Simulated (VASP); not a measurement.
A run of VASP 6.6.1 is set up as follows.

Contents of INCAR:

```
SYSTEM = Na
  PREC = Accurate
  ENCUT = 520
  EDIFF = 1E-6
  ISMEAR = -1
  SIGMA = 0.08
  LREAL = .FALSE.
  LASPH = .TRUE.
  NELM = 100
  ALGO = Normal
  ISIF = 2
  LWAVE = .FALSE.
  LCHARG = .FALSE.
  GGA = CA
  NBANDS = 14
```

The input KPOINTS:

```
Automatic mesh
0
G
  10 10 10
  0 0 0
```

File POSCAR:

```
Na
1.0
    0.0000000000      3.2310461815      3.2310461815
    3.2310461815      0.0000000000      3.2310461815
    3.2310461815      3.2310461815      0.0000000000
Na
2
Direct
   -0.1250000000     -0.1250000000     -0.1250000000
    0.1250000000      0.1250000000      0.1250000000
```

Potentials or basis: VASP PAW LDA potentials, release 64 (Na_pv).

The run is started by

```sh
$ cat potpaw_LDA.64/Na_pv/POTCAR > POTCAR
$ mpirun -np 1 vasp_std > vasp.out
```

(1) What does it give for the pressure?

(2) What does it give for the band gap on the k mesh?

## Answers

(1) 2.4 GPa.

(2) zero (bands 7 and 8 overlap by 1.32 eV).

Time and hardware: the LDA single point behind this (2 atoms in its input) took 23 s of wall time on one MPI rank of Intel Xeon Platinum 8275CL (Skylake/Cascade Lake). The host was shared with other jobs.
